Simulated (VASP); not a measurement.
# CrRe (Fd-3m) in VASP: a series of runs

CrRe is run at these levels: PBE; tasks: single point, relaxation of cell and atoms.

All numbers are computed with VASP 6.6.1; they aren't measurements. Logs are shortened: lines on timing, memory, paths and dates and some standing lists are left out, and cuts for length are marked.

**1. The cell of the first run**

It takes space group Fd-3m (No. 227, cubic). The conventional cell has a = 5.998 Å, b = 5.998 Å, c = 5.998 Å, α = 90.00°, β = 90.00°, γ = 90.00°. Within 3.4 Å of Cr (site symmetry -43m) lie 4 Cr at 2.60 Å and 10 Re at 2.60 to 3.00 Å. Within 3.4 Å of Re (site symmetry -43m) lie 10 Cr at 2.60 to 3.00 Å and 4 Re at 2.60 Å.

**2. Single point, PBE**

The input, INCAR:

```
PREC = Accurate
ENCUT = 520
EDIFF = 1E-6
ISMEAR = 0
SIGMA = 0.1
LREAL = F
LASPH = T
NELM = 60
ALGO = Fast
ISIF = 2
LWAVE = F
LCHARG = F
GGA = PE
NBANDS = 27
```

The input, KPOINTS:

```
Automatic mesh
0
Gamma
  6 6 6
```

The input, POSCAR:

```
CrRe
1.0
    0.0000000000      2.9990421543      2.9990421543
    2.9990421543      0.0000000000      2.9990421543
    2.9990421543      2.9990421543      0.0000000000
Cr Re
2 2
Direct
    0.5000000000      0.5000000000      0.5000000000
    0.7500000000      0.7500000000      0.7500000000
    0.0000000000      0.0000000000      0.0000000000
    0.2500000000      0.2500000000      0.2500000000
```

Potentials or basis: VASP PAW PBE potentials, release 64 (Cr_pv, Re).

On the command line:

```sh
$ cat potpaw_PBE.64/Cr_pv/POTCAR potpaw_PBE.64/Re/POTCAR > POTCAR
$ mpirun -np 1 vasp_std > vasp.out
```

OUTCAR:

```text
PREC = Accurate
   ENCUT = 520
   EDIFF = 1E-6
   ISMEAR = 0
   LREAL = F
   LASPH = T
   NELM = 60
   ISIF = 2
   GGA = PE

 ion  position               nearest neighbor table
   1  0.500  0.500  0.500-   2 2.60   4 2.60   4 2.60   4 2.60   4 2.60   2 2.60   2 2.60   2 2.60
                             3 3.00   3 3.00   3 3.00   3 3.00   3 3.00   3 3.00
   2  0.750  0.750  0.750-   1 2.60   3 2.60   1 2.60   1 2.60   1 2.60   3 2.60   3 2.60   3 2.60
                             4 3.00   4 3.00   4 3.00   4 3.00   4 3.00   4 3.00
   3  0.000  0.000  0.000-   2 2.60   4 2.60   2 2.60   2 2.60   2 2.60   4 2.60   4 2.60   4 2.60
                             1 3.00   1 3.00   1 3.00   1 3.00   1 3.00   1 3.00
   4  0.250  0.250  0.250-   1 2.60   3 2.60   3 2.60   3 2.60   3 2.60   1 2.60   1 2.60   1 2.60
                             2 3.00   2 3.00   2 3.00   2 3.00   2 3.00   2 3.00

  LATTYP: Found a face centered cubic cell.
 ALAT       =     5.9980843086

  Lattice vectors:

 A1 = (   0.0000000000,   2.9990421543,   2.9990421543)
 A2 = (   2.9990421543,   0.0000000000,   2.9990421543)
 A3 = (   2.9990421543,   2.9990421543,   0.0000000000)

Analysis of symmetry for initial positions (statically):
=====================================================================
 Subroutine PRICEL returns:
 Original cell was already a primitive cell.

 Routine SETGRP: Setting up the symmetry group for a
 face centered cubic supercell.

 Subroutine GETGRP returns: Found 48 space group operations
 (whereof 24 operations were pure point group operations)
 out of a pool of 48 trial point group operations.

The static configuration has the point symmetry T_d .
 The point group associated with its full space group is O_h .

Analysis of symmetry for dynamics (positions and initial velocities):
=====================================================================
 Subroutine PRICEL returns:
 Original cell was already a primitive cell.

 Routine SETGRP: Setting up the symmetry group for a
 face centered cubic supercell.

 Subroutine GETGRP returns: Found 48 space group operations
 (whereof 24 operations were pure point group operations)
 out of a pool of 48 trial point group operations.

The dynamic configuration has the point symmetry T_d .
 The point group associated with its full space group is O_h .

 Subroutine INISYM returns: Found 48 space group operations
 (whereof 24 operations are pure point group operations),
 and found     1 'primitive' translations

----------------------------------------------------------------------------------------

                                     Primitive cell

  volume of cell :      53.9483

  direct lattice vectors                    reciprocal lattice vectors
     0.000000000  2.999042154  2.999042154    -0.166719897  0.166719897  0.166719897
     2.999042154  0.000000000  2.999042154     0.166719897 -0.166719897  0.166719897
     2.999042154  2.999042154  0.000000000     0.166719897  0.166719897 -0.166719897

  length of vectors
     4.241286089  4.241286089  4.241286089     0.288767333  0.288767333  0.288767333

  position of ions in fractional coordinates (direct lattice)
     0.500000000  0.500000000  0.500000000
     0.750000000  0.750000000  0.750000000
     0.000000000  0.000000000  0.000000000
     0.250000000  0.250000000  0.250000000

  ion indices of the primitive-cell ions
   primitive index   ion index
                 1           1
                 2           2
                 3           3
                 4           4

----------------------------------------------------------------------------------------

 KPOINTS: Automatic mesh

Automatic generation of k-mesh.
 Grid dimensions read from file:
 generate k-points for:    6    6    6

 Generating k-lattice:

  Cartesian coordinates                     Fractional coordinates (reciprocal lattice)
    -0.027786650  0.027786650  0.027786650     0.166666667  0.000000000  0.000000000
     0.027786650 -0.027786650  0.027786650     0.000000000  0.166666667  0.000000000
     0.027786650  0.027786650 -0.027786650     0.000000000  0.000000000  0.166666667

  Length of vectors
     0.048127889  0.048127889  0.048127889

  Shift w.r.t. Gamma in fractional coordinates (k-lattice)
     0.000000000  0.000000000  0.000000000

 Subroutine IBZKPT returns following result:
 ===========================================

 Found     16 irreducible k-points:

 Following reciprocal coordinates:
            Coordinates               Weight
  0.000000  0.000000  0.000000      1.000000
  0.166667  0.000000  0.000000      8.000000
  0.333333  0.000000  0.000000      8.000000
  0.500000  0.000000  0.000000      4.000000
  0.166667  0.166667  0.000000      6.000000
  0.333333  0.166667  0.000000     24.000000
[... 8 lines left out ...]
 -0.333333  0.333333  0.166667     24.000000
 -0.333333  0.500000  0.166667     12.000000
   k-points           NKPTS =     16   k-points in BZ     NKDIM =     16   number of bands    NBANDS=     27
   number of dos      NEDOS =    301   number of ions     NIONS =      4
   total plane-waves  NPLWV =  32768
   dimension x,y,z NGX =    32 NGY =   32 NGZ =   32
   dimension x,y,z NGXF=    64 NGYF=   64 NGZF=   64
   ions per type =               2   2
   NGX,Y,Z   is equivalent  to a cutoff of  12.54, 12.54, 12.54 a.u.
   NGXF,Y,Z  is equivalent  to a cutoff of  25.09, 25.09, 25.09 a.u.
 SYSTEM =  unknown system
   PREC   = accura    normal or accurate (medium, high low for compatibility)
   ISTART =      0    job   : 0-new  1-cont  2-samecut
   ICHARG =      2    charge: 1-file 2-atom 10-const
   ISPIN  =      1    spin polarized calculation?
   LNONCOLLINEAR =      F non collinear calculations
   LSORBIT =      F    spin-orbit coupling
   LASPH  =      T    aspherical Exc in radial PAW
   ENCUT  =  520.0 eV  38.22 Ry    6.18 a.u.   7.89  7.89  7.89*2*pi/ulx,y,z
   NELM   =     60;   NELMIN=  2; NELMDL= -5     # of ELM steps
   EDIFF  = 0.1E-05   stopping-criterion for ELM
   LREAL  =      F    real-space projection
   EDIFFG = 0.1E-04   stopping-criterion for IOM
   NSW    =      0    number of steps for IOM
   IBRION =     -1    ionic relax: 0-MD 1-quasi-New 2-CG
   NFREE  =      0    steps in history (QN), initial steepest desc. (CG)
   ISIF   =      2    stress and relaxation
   ISYM   =      2    0-nonsym 1-usesym 2-fastsym
   POTIM  = 0.5000    time-step for ionic-motion
   TEBEG  =    0.0;   TEEND  =   0.0 temperature during run
   PSTRESS=    0.0 pullay stress
   NELECT =      38.0000    total number of electrons
   NUPDOWN=      -1.0000    fix difference up-down
   EMIN   =  10.00;   EMAX   =-10.00  energy-range for DOS
   EFERMI =   0.00;   METHOD = LEGACY
   ISMEAR =     0;   SIGMA  =   0.10  broadening in eV -4-tet -1-fermi 0-gaus
   EFERMI_NEDOS =   21; number of points for ismear=-14 and -15
   IALGO  =     68    algorithm
   IMIX   =      4    mixing-type and parameters
     AMIX     =   0.40;   BMIX     =  1.00
     AMIX_MAG =   1.60;   BMIX_MAG =  1.00
  volume/ion in A,a.u.               =      13.49        91.02
  Fermi-wavevector in a.u.,A,eV,Ry     =   1.456611  2.752595 28.867677  2.121714
  Thomas-Fermi vector in A             =   2.573509
   LORBIT       =      0    0 simple, 1 ext, 2 COOP (PROOUT), +10 PAW based schemes
   GGA     = PE    functional components
   LHFCALC =     F    Hartree Fock is set to
   AEXX    =    0.0000 exact exchange contribution
   IVDW    =     0    specifies the selected vdW correction
   LEPSILON=     F    determine dielectric tensor
   LRPA    =     F    only Hartree local field effects (RPA)
 non-spin polarized calculation
 RMM-DIIS sequential band-by-band and
 Gauss-broadening in eV      SIGMA  =   0.10
  energy-cutoff  :      520.00
  volume of cell :       53.95
 maximum number of plane-waves:      1464
   NGX = 15   NGY = 15   NGZ = 15

 number of electron      38.0000002 magnetization

 Free energy of the ion-electron system (eV)
  ---------------------------------------------------
  ext. energy  EPLUGINS =         0.00000000
  ---------------------------------------------------
  free energy    TOTEN  =       -43.60472463 eV

  energy without entropy =      -43.57776776  energy(sigma->0) =      -43.59124619

 E-fermi :   9.4326     XC(G=0): -13.5460

 val. band max:        9.4230133549   @ k =   0.3333   0.1667   0.0000
 cond. band min:       9.4807871311   @ k =  -0.3333   0.3333   0.1667
 fundamental gap:      0.0577737762
 Fermi energy:         9.4326282050

 k-point     1 :       0.0000    0.0000    0.0000
  band No.  band energies     occupation
      1     -34.0210      2.00000
      2     -34.0210      2.00000
      3     -34.0210      2.00000
      4     -33.8203      2.00000
      5     -33.8203      2.00000
      6     -33.8203      2.00000
[... 19 lines left out ...]
     26      11.9490      0.00000
     27      11.9490      0.00000

 k-point     2 :       0.1667    0.0000    0.0000
  band No.  band energies     occupation
      1     -34.0264      2.00000
      2     -34.0264      2.00000
      3     -34.0188      2.00000
      4     -33.8234      2.00000
      5     -33.8146      2.00000
      6     -33.8146      2.00000
[... 19 lines left out ...]
     26      11.8427      0.00000
     27      11.8427      0.00000

 k-point     3 :       0.3333    0.0000    0.0000
  band No.  band energies     occupation
      1     -34.0366      2.00000
      2     -34.0366      2.00000
      3     -34.0167      2.00000
      4     -33.8276      2.00000
      5     -33.8040      2.00000
      6     -33.8040      2.00000
[... 354 lines left out ...]
      1     -34.0654      2.00000
      2     -34.0536      2.00000
      3     -33.9571      2.00000
      4     -33.8833      2.00000
      5     -33.7866      2.00000
      6     -33.7783      2.00000
[... 19 lines left out ...]
     26      11.5541      0.00000
     27      11.9660      0.00000

 k-point    16 :      -0.3333    0.5000    0.1667
  band No.  band energies     occupation
      1     -34.0621      2.00000
      2     -34.0621      2.00000
      3     -33.9210      2.00000
      4     -33.9210      2.00000
      5     -33.7787      2.00000
      6     -33.7787      2.00000
[... 19 lines left out ...]
     26      11.6349      0.00000
     27      12.0123      0.00000

------------------------ aborting loop because EDIFF is reached ----------------------------------------

  FORCE on cell =-STRESS in cart. coord.  units (eV):
  Direction    XX          YY          ZZ          XY          YZ          ZX
  --------------------------------------------------------------------------------------
  -------------------------------------------------------------------------------------
  Total       -0.1645560     -0.1645560     -0.1645560      0.0000000      0.0000000     -0.0000000
  in kB       -4.8870476     -4.8870476     -4.8870476      0.0000000      0.0000000     -0.0000000
  external PRESSURE =      -4.8870476 kB  Pullay stress =       0.0000000 kB

 VOLUME and BASIS-vectors are now :
 -----------------------------------------------------------------------------
  energy-cutoff  :      520.00
  volume of cell :       53.95
      direct lattice vectors                 reciprocal lattice vectors
     0.000000000  2.999042154  2.999042154    -0.166719897  0.166719897  0.166719897
     2.999042154  0.000000000  2.999042154     0.166719897 -0.166719897  0.166719897
     2.999042154  2.999042154  0.000000000     0.166719897  0.166719897 -0.166719897

 POSITION                                       TOTAL-FORCE (eV/Angst)
 -----------------------------------------------------------------------------------
      2.99904      2.99904      2.99904         0.000000      0.000000      0.000000
      4.49856      4.49856      4.49856        -0.000000     -0.000000     -0.000000
      0.00000      0.00000      0.00000         0.000000      0.000000      0.000000
      1.49952      1.49952      1.49952        -0.000000     -0.000000     -0.000000
 -----------------------------------------------------------------------------------
    total drift:                                0.000000     -0.000000      0.000000

  FREE ENERGIE OF THE ION-ELECTRON SYSTEM (eV)
  ---------------------------------------------------
  free  energy   TOTEN  =       -43.6047246263 eV

  energy  without entropy=      -43.5777677563  energy(sigma->0) =      -43.59124619
```

Run time: 1.8 min. Hardware: 1 thread of Intel Xeon 8259CL, shared host; peak memory 0.18 GiB.

Results:

```
Free energy            : -43.6047 eV
Pressure               : -0.5 GPa
Band gap on the k mesh : zero (bands 19 and 20 overlap by 1.03 eV)
```

Caveat: spin-orbit coupling is left out, which moves the levels of the heavy elements; the run has no spin polarisation. Spin polarisation is off, so any magnetic state and its effect on volume and gap are missing.

**3. Relaxation of cell and atoms, PBE**

This run uses another cell than the first one, of 14.02 Å³/atom.

The input, INCAR:

```
SYSTEM = CrRe
  ALGO = Normal
  EDIFF = 1E-6
  EDIFFG = -0.04
  ENCUT = 600
  GGA = PE
  IBRION = 2
  ISIF = 3
  ISMEAR = 0
  LASPH = .TRUE.
  LCHARG = .FALSE.
  LREAL = .FALSE.
  LWAVE = .FALSE.
  NELM = 60
  NSW = 90
  PREC = Accurate
  SIGMA = 0.1
```

The input, KPOINTS:

```
k-points
0
G
  6 6 6
  0 0 0
```

The input, POSCAR:

```
CrRe
1.0
    0.0000000000      3.0378929195      3.0378929195
    3.0378929195      0.0000000000      3.0378929195
    3.0378929195      3.0378929195      0.0000000000
Cr Re
2 2
Direct
    0.5000000000      0.5000000000      0.5000000000
    0.7500000000      0.7500000000      0.7500000000
    0.0000000000      0.0000000000      0.0000000000
    0.2500000000      0.2500000000      0.2500000000
```

Potentials or basis: VASP PAW PBE potentials, release 64 (Cr_pv, Re).

On the command line:

```sh
$ cat potpaw_PBE.64/Cr_pv/POTCAR potpaw_PBE.64/Re/POTCAR > POTCAR
$ mpirun -np 1 vasp_std > vasp.out
```

It took 5.2 min on 1 thread of Intel Xeon 8259CL, shared host; peak memory 0.22 GiB.

It converged, with:

| Item | Value |
| --- | --- |
| Free energy | -43.6072 eV |
| Relaxed volume | 13.47 Å³/atom |
| Relaxed cell | a = 4.239 Å, b = 4.239 Å, c = 4.239 Å, α = 60.00°, β = 60.00°, γ = 60.00° |
| Space group after relaxing (to 0.1 Å) | Fd-3m (No. 227) |
| Energy gained by relaxing | 20.6 meV/atom |
| Ionic steps | 4 |
| Pressure after relaxing | 0.0 GPa |
| Band gap on the k mesh | zero (bands 19 and 20 overlap by 1.03 eV) |

The path:
| step | energy change (eV) | largest force (eV/Å) | pressure (GPa) | volume (Å³) |
| --- | --- | --- | --- | --- |
| 1 | 0.0000 | 0.0000 | -11.46 | 56.07 |
| 2 | 0.5867 | 0.0000 | 42.70 | 48.32 |
| 3 | -0.0821 | 0.0000 | -0.55 | 53.95 |
| 4 | -0.0822 | 0.0000 | -0.01 | 53.86 |

Final structure:
```yaml
crystal:
  lattice:
    - [0.00000, 2.99746, 2.99746]
    - [2.99746, 0.00000, 2.99746]
    - [2.99746, 2.99746, 0.00000]
  atoms:
    - { symbol: Cr, position: [0.50000, 0.50000, 0.50000] }
    - { symbol: Cr, position: [0.75000, 0.75000, 0.75000] }
    - { symbol: Re, position: [0.00000, 0.00000, 0.00000] }
    - { symbol: Re, position: [0.25000, 0.25000, 0.25000] }
```

Levels at points of the mesh, in eV from the Fermi level:
```tsv
k point	band 15	band 16	band 17	band 18	band 19	band 20	band 21	band 22
(0.00, 0.00, 0.00)	-3.22	-1.42	-1.42	-1.42	0.69	0.69	1.38	1.38
(0.50, 0.00, 0.00)	-2.91	-2.52	-2.35	-2.35	0.65	0.65	0.99	0.99
(0.50, 0.50, 0.00)	-1.04	-1.04	-0.96	-0.96	0.26	0.26	0.48	0.48
```

Caveat: spin-orbit coupling is left out, which moves the levels of the heavy elements; the run has no spin polarisation. Spin polarisation is off, so any magnetic state and its effect on volume and gap are missing.
